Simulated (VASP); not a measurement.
Crystal: BN.

```
B N
1.0
     2.50058    0.00000    0.00000
    -1.25029    2.16557    0.00000
     0.00000    0.00000    6.52364
B N
2 2
Cartesian
  0.0000 1.4437 1.6309
  1.2503 0.7219 4.8927
  0.0000 1.4437 4.8927
  1.2503 0.7219 1.6309
```

Base run:

* Program: VASP 6.6.1
* Functional: PBE0
* Potentials or basis: VASP PAW PBE potentials, release 64 (B, N)
* Cutoff: 520 eV
* k mesh: 9 × 9 × 4
* Occupations: gaussian, width 0.01 eV
* Spin: no spin polarisation

Its results: band gap on the k mesh 6.47 eV (least direct gap 6.77 eV); pressure -0.3 GPa.

Task: The run is repeated on the same cell with these changes: functional from PBE0 to HSE06. What comes out?

Result: Band gap on the k mesh 5.72 eV (least direct gap 6.01 eV); pressure -0.3 GPa.

Caveats: the PAW data sets were made with another functional, which shifts forces and pressure a little; this functional lacks dispersion, which binds layers or chains, so the pressure and a relaxed spacing across them are unreliable.

A k mesh can miss the band edges.

Wall times with 4 atoms in the input: PBE0 single point, 15 min; HSE06 single point, 21 min. They ran on 2 MPI ranks of Intel Xeon 6975P-C (Granite Rapids). Launch command: `mpirun -np 2 vasp_std > vasp.out`. This isn't a like-for-like benchmark. The hosts were shared, so the times are rough.
